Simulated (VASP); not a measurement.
# Ag2BrCl (R-3m) in VASP: single point with PBE

Aim: the single point of Ag2BrCl with PBE.

All numbers are computed with VASP 6.6.1; they aren't measurements. Logs are shortened: lines on timing, memory, paths and dates and some standing lists are left out, and cuts for length are marked.

**1. The cell of the first run**

Symmetry: R-3m, No. 166, trigonal system. The conventional cell has a = 4.006 Å, b = 4.006 Å, c = 19.624 Å, α = 90.00°, β = 90.00°, γ = 120.00°. Within 3.7 Å of Ag (site symmetry 3m) lie 3 Br at 2.83 Å and 3 Cl at 2.83 Å. Br (site symmetry -3m) has 6 Ag at 2.83 Å within 3.7 Å. Within 3.7 Å of Cl (site symmetry -3m) lie 6 Ag at 2.83 Å.

**2. Single point, PBE**

The input, INCAR:

```
SYSTEM = Ag2BrCl
  ALGO = Normal
  EDIFF = 1E-6
  ENCUT = 500
  GGA = PE
  GGA_COMPAT = .FALSE.
  ISIF = 2
  ISMEAR = 0
  LASPH = .TRUE.
  LCHARG = .FALSE.
  LREAL = .FALSE.
  LWAVE = .FALSE.
  NBANDS = 26
  NELM = 120
  PREC = Accurate
  SIGMA = 0.1
```

The input, KPOINTS:

```
k-points
0
G
  6 6 6
  0 0 0
```

The input, POSCAR:

```
Ag2BrCl
1.0
    0.0000000000     -2.8324162400     -2.8324162400
   -2.8324162400      0.0000000000     -2.8324162400
    2.8324162400      2.8324162400     -5.6648324800
Ag Br Cl
2 1 1
Direct
    0.5000000000      0.5000000000      0.5000000000
    0.0000000000      0.0000000000      0.0000000000
    0.7500000000      0.7500000000      0.7500000000
    0.2500000000      0.2500000000      0.2500000000
```

Potentials or basis: VASP PAW PBE potentials, release 64 (Ag, Br, Cl).

Started as:

```bash
> cat potpaw_PBE.64/Ag/POTCAR potpaw_PBE.64/Br/POTCAR potpaw_PBE.64/Cl/POTCAR > POTCAR
> mpirun -np 1 vasp_std > vasp.out
```

OUTCAR:

```text
SYSTEM = Ag2BrCl
   EDIFF = 1E-6
   ENCUT = 500
   GGA = PE
   ISIF = 2
   ISMEAR = 0
   LASPH = .TRUE.
   LREAL = .FALSE.
   NELM = 120
   PREC = Accurate

 ion  position               nearest neighbor table
   1  0.500  0.500  0.500-   4 2.83   4 2.83   3 2.83   4 2.83   3 2.83   3 2.83
   2  0.000  0.000  0.000-   3 2.83   3 2.83   3 2.83   4 2.83   4 2.83   4 2.83
   3  0.750  0.750  0.750-   1 2.83   1 2.83   1 2.83   2 2.83   2 2.83   2 2.83
   4  0.250  0.250  0.250-   2 2.83   2 2.83   1 2.83   2 2.83   1 2.83   1 2.83

  LATTYP: Found a trigonal (rhomboedric) cell.
 ALAT       =     6.9379745272
 COS(alpha) =     0.8333333333

  Lattice vectors:

 A1 = (   2.8324162400,   5.6648324800,  -2.8324162400)
 A2 = (   5.6648324800,   2.8324162400,  -2.8324162400)
 A3 = (   2.8324162400,   2.8324162400,  -5.6648324800)

Analysis of symmetry for initial positions (statically):
=====================================================================
 Subroutine PRICEL returns:
 Original cell was already a primitive cell.

 Routine SETGRP: Setting up the symmetry group for a
 trigonal (rhombohedral) supercell.

 Subroutine GETGRP returns: Found 12 space group operations
 (whereof  6 operations were pure point group operations)
 out of a pool of 12 trial point group operations.

The static configuration has the point symmetry C_3v.
 The point group associated with its full space group is D_3d.

Analysis of symmetry for dynamics (positions and initial velocities):
=====================================================================
 Subroutine PRICEL returns:
 Original cell was already a primitive cell.

 Routine SETGRP: Setting up the symmetry group for a
 trigonal (rhombohedral) supercell.

 Subroutine GETGRP returns: Found 12 space group operations
 (whereof  6 operations were pure point group operations)
 out of a pool of 12 trial point group operations.

The dynamic configuration has the point symmetry C_3v.
 The point group associated with its full space group is D_3d.

 Subroutine INISYM returns: Found 12 space group operations
 (whereof  6 operations are pure point group operations),
 and found     1 'primitive' translations

----------------------------------------------------------------------------------------

                                     Primitive cell

  volume of cell :      90.8932

  direct lattice vectors                    reciprocal lattice vectors
     0.000000000 -2.832416240 -2.832416240     0.088263863 -0.264791590 -0.088263863
    -2.832416240  0.000000000 -2.832416240    -0.264791590  0.088263863 -0.088263863
     2.832416240  2.832416240 -5.664832480     0.088263863  0.088263863 -0.088263863

  length of vectors
     4.005641461  4.005641461  6.937974527     0.292738117  0.292738117  0.152877496

  position of ions in fractional coordinates (direct lattice)
     0.500000000  0.500000000  0.500000000
     0.000000000  0.000000000  0.000000000
     0.750000000  0.750000000  0.750000000
     0.250000000  0.250000000  0.250000000

  ion indices of the primitive-cell ions
   primitive index   ion index
                 1           1
                 2           2
                 3           3
                 4           4

----------------------------------------------------------------------------------------

 KPOINTS: k-points

Automatic generation of k-mesh.
 Grid dimensions read from file:
 generate k-points for:    6    6    6

 Generating k-lattice:

  Cartesian coordinates                     Fractional coordinates (reciprocal lattice)
     0.014710644 -0.044131932 -0.014710644     0.166666667  0.000000000 -0.000000000
    -0.044131932  0.014710644 -0.014710644     0.000000000  0.166666667 -0.000000000
     0.014710644  0.014710644 -0.014710644     0.000000000  0.000000000  0.166666667

  Length of vectors
     0.048789686  0.048789686  0.025479583

  Shift w.r.t. Gamma in fractional coordinates (k-lattice)
     0.000000000  0.000000000  0.000000000

 Subroutine IBZKPT returns following result:
 ===========================================

 Found     32 irreducible k-points:

 Following reciprocal coordinates:
            Coordinates               Weight
  0.000000  0.000000  0.000000      1.000000
  0.166667  0.000000 -0.000000      6.000000
  0.333333  0.000000 -0.000000      6.000000
  0.500000  0.000000  0.000000      3.000000
  0.166667  0.166667 -0.000000      6.000000
  0.333333  0.166667  0.000000     12.000000
[... 16 lines left out ...]
 -0.166667  0.500000  0.166667     12.000000
 -0.333333 -0.333333  0.166667      6.000000
 [... further k-points ...]
   k-points           NKPTS =     32   k-points in BZ     NKDIM =     32   number of bands    NBANDS=     26
   number of dos      NEDOS =    301   number of ions     NIONS =      4
   total plane-waves  NPLWV =  48600
   dimension x,y,z NGX =    30 NGY =   30 NGZ =   54
   dimension x,y,z NGXF=    60 NGYF=   60 NGZF=  108
   ions per type =               2   1   1
   NGX,Y,Z   is equivalent  to a cutoff of  12.45, 12.45, 12.94 a.u.
   NGXF,Y,Z  is equivalent  to a cutoff of  24.90, 24.90, 25.88 a.u.
 SYSTEM =  Ag2BrCl
   PREC   = accura    normal or accurate (medium, high low for compatibility)
   ISTART =      0    job   : 0-new  1-cont  2-samecut
   ICHARG =      2    charge: 1-file 2-atom 10-const
   ISPIN  =      1    spin polarized calculation?
   LNONCOLLINEAR =      F non collinear calculations
   LSORBIT =      F    spin-orbit coupling
   LASPH  =      T    aspherical Exc in radial PAW
   ENCUT  =  500.0 eV  36.75 Ry    6.06 a.u.   7.30  7.30 12.65*2*pi/ulx,y,z
   NELM   =    120;   NELMIN=  2; NELMDL= -5     # of ELM steps
   EDIFF  = 0.1E-05   stopping-criterion for ELM
   LREAL  =      F    real-space projection
   EDIFFG = 0.1E-04   stopping-criterion for IOM
   NSW    =      0    number of steps for IOM
   IBRION =     -1    ionic relax: 0-MD 1-quasi-New 2-CG
   NFREE  =      0    steps in history (QN), initial steepest desc. (CG)
   ISIF   =      2    stress and relaxation
   ISYM   =      2    0-nonsym 1-usesym 2-fastsym
   POTIM  = 0.5000    time-step for ionic-motion
   TEBEG  =    0.0;   TEEND  =   0.0 temperature during run
   PSTRESS=    0.0 pullay stress
   NELECT =      36.0000    total number of electrons
   NUPDOWN=      -1.0000    fix difference up-down
   EMIN   =  10.00;   EMAX   =-10.00  energy-range for DOS
   EFERMI =   0.00;   METHOD = LEGACY
   ISMEAR =     0;   SIGMA  =   0.10  broadening in eV -4-tet -1-fermi 0-gaus
   EFERMI_NEDOS =   21; number of points for ismear=-14 and -15
   IALGO  =     38    algorithm
   IMIX   =      4    mixing-type and parameters
     AMIX     =   0.40;   BMIX     =  1.00
     AMIX_MAG =   1.60;   BMIX_MAG =  1.00
  volume/ion in A,a.u.               =      22.72       153.34
  Fermi-wavevector in a.u.,A,eV,Ry     =   1.202261  2.271943 19.666274  1.445430
  Thomas-Fermi vector in A             =   2.338047
   LORBIT       =      0    0 simple, 1 ext, 2 COOP (PROOUT), +10 PAW based schemes
   GGA     = PE    functional components
   LHFCALC =     F    Hartree Fock is set to
   AEXX    =    0.0000 exact exchange contribution
   IVDW    =     0    specifies the selected vdW correction
   LEPSILON=     F    determine dielectric tensor
   LRPA    =     F    only Hartree local field effects (RPA)
 non-spin polarized calculation
 Gauss-broadening in eV      SIGMA  =   0.10
  energy-cutoff  :      500.00
  volume of cell :       90.89
 maximum number of plane-waves:      2334
 NGX is ok and might be reduce to    30

 number of electron      35.9999991 magnetization

 Free energy of the ion-electron system (eV)
  ---------------------------------------------------
  ext. energy  EPLUGINS =         0.00000000
  ---------------------------------------------------
  free energy    TOTEN  =       -10.36391796 eV

  energy without entropy =      -10.36391796  energy(sigma->0) =      -10.36391796

 E-fermi :   3.9967     XC(G=0):  -9.8523

 val. band max:        3.6103370431   @ k =   0.0000   0.0000   0.0000
 cond. band min:       4.3748007623   @ k =   0.0000   0.0000   0.0000
 fundamental gap:      0.7644637192
 Fermi energy:         3.9966964482

 k-point     1 :       0.0000    0.0000    0.0000
  band No.  band energies     occupation
      1     -11.4674      2.00000
      2     -11.0206      2.00000
      3      -1.5830      2.00000
      4      -0.5107      2.00000
      5      -0.5107      2.00000
      6       0.9884      2.00000
[... 18 lines left out ...]
     25      13.9728      0.00000
     26      13.9791      0.00000

 k-point     2 :       0.1667    0.0000   -0.0000
  band No.  band energies     occupation
      1     -11.3740      2.00000
      2     -11.0056      2.00000
      3      -1.3276      2.00000
      4      -0.4534      2.00000
      5      -0.4396      2.00000
      6      -0.0218      2.00000
[... 18 lines left out ...]
     25      12.8989      0.00000
     26      13.3496      0.00000

 k-point     3 :       0.3333    0.0000   -0.0000
  band No.  band energies     occupation
      1     -11.1720      2.00000
      2     -10.9792      2.00000
      3      -0.9427      2.00000
      4      -0.8684      2.00000
      5      -0.3685      2.00000
      6      -0.3246      2.00000
[... 18 lines left out ...]
     25      12.2480      0.00000
     26      12.7675      0.00000

 k-point     4 :       0.5000    0.0000    0.0000
  band No.  band energies     occupation
      1     -11.0406      2.00000
      2     -10.9901      2.00000
      3      -1.1091      2.00000
      4      -0.8499      2.00000
      5      -0.4158      2.00000
      6      -0.3264      2.00000
[... 18 lines left out ...]
     25      12.2690      0.00000
     26      12.8122      0.00000
[... 496 lines left out ...]
      1     -11.0412      2.00000
      2     -10.9891      2.00000
      3      -1.2921      2.00000
      4      -0.7568      2.00000
      5      -0.4813      2.00000
      6      -0.3467      2.00000
[... 18 lines left out ...]
     25      11.8998      0.00000
     26      13.5651      0.00000

 k-point    23 :      -0.1667    0.5000    0.1667
  band No.  band energies     occupation
      1     -11.0443      2.00000
      2     -10.9863      2.00000
      3      -1.1637      2.00000
      4      -0.8714      2.00000
      5      -0.4581      2.00000
      6      -0.3396      2.00000
[... 18 lines left out ...]
     25      11.9465      0.00000
     26      13.1320      0.00000

 k-point    24 :      -0.3333   -0.3333    0.1667
  band No.  band energies     occupation
      1     -11.1191      2.00000
      2     -11.0335      2.00000
      3      -1.2195      2.00000
      4      -0.8715      2.00000
      5      -0.4147      2.00000
      6      -0.2618      2.00000
[... 18 lines left out ...]
     25      11.7318      0.00000
     26      13.8739      0.00000

 [... further k-points ...]
[... 5 lines left out ...]
  --------------------------------------------------------------------------------------
  -------------------------------------------------------------------------------------
  Total        0.8744979      0.8744979      0.8744979     -0.0183860      0.0183860      0.0183860
  in kB       15.4148094     15.4148094     15.4148094     -0.3240916      0.3240916      0.3240916
  external PRESSURE =      15.4148094 kB  Pullay stress =       0.0000000 kB

 VOLUME and BASIS-vectors are now :
 -----------------------------------------------------------------------------
  energy-cutoff  :      500.00
  volume of cell :       90.89
      direct lattice vectors                 reciprocal lattice vectors
     0.000000000 -2.832416240 -2.832416240     0.088263863 -0.264791590 -0.088263863
    -2.832416240  0.000000000 -2.832416240    -0.264791590  0.088263863 -0.088263863
     2.832416240  2.832416240 -5.664832480     0.088263863  0.088263863 -0.088263863

 POSITION                                       TOTAL-FORCE (eV/Angst)
 -----------------------------------------------------------------------------------
      0.00000      0.00000     -5.66483        -0.132103     -0.132103      0.132103
      0.00000      0.00000      0.00000         0.132103      0.132103     -0.132103
      0.00000      0.00000     -8.49725         0.000000      0.000000      0.000000
      0.00000      0.00000     -2.83242         0.000000     -0.000000     -0.000000
 -----------------------------------------------------------------------------------
    total drift:                               -0.000000      0.000000     -0.000000

  FREE ENERGIE OF THE ION-ELECTRON SYSTEM (eV)
  ---------------------------------------------------
  free  energy   TOTEN  =       -10.3639179559 eV

  energy  without entropy=      -10.3639179555  energy(sigma->0) =      -10.36391796
```

It took 55 s on 1 thread of Intel Xeon 8481C, shared host; peak memory 0.25 GiB.

What came out:

| Item | Value |
| --- | --- |
| Free energy | -10.3639 eV |
| Pressure | 1.5 GPa |
| Largest force | 0.229 eV/Å |
| Band gap on the k mesh | 0.76 eV |

Forces in eV/Å, atoms in the order of the input:
```
Ag  -0.132 -0.132  0.132
Ag   0.132  0.132 -0.132
Br   0.000  0.000  0.000
Cl   0.000  0.000  0.000
```

Caveat: semilocal functionals underestimate gaps, and a narrow one can read as zero.
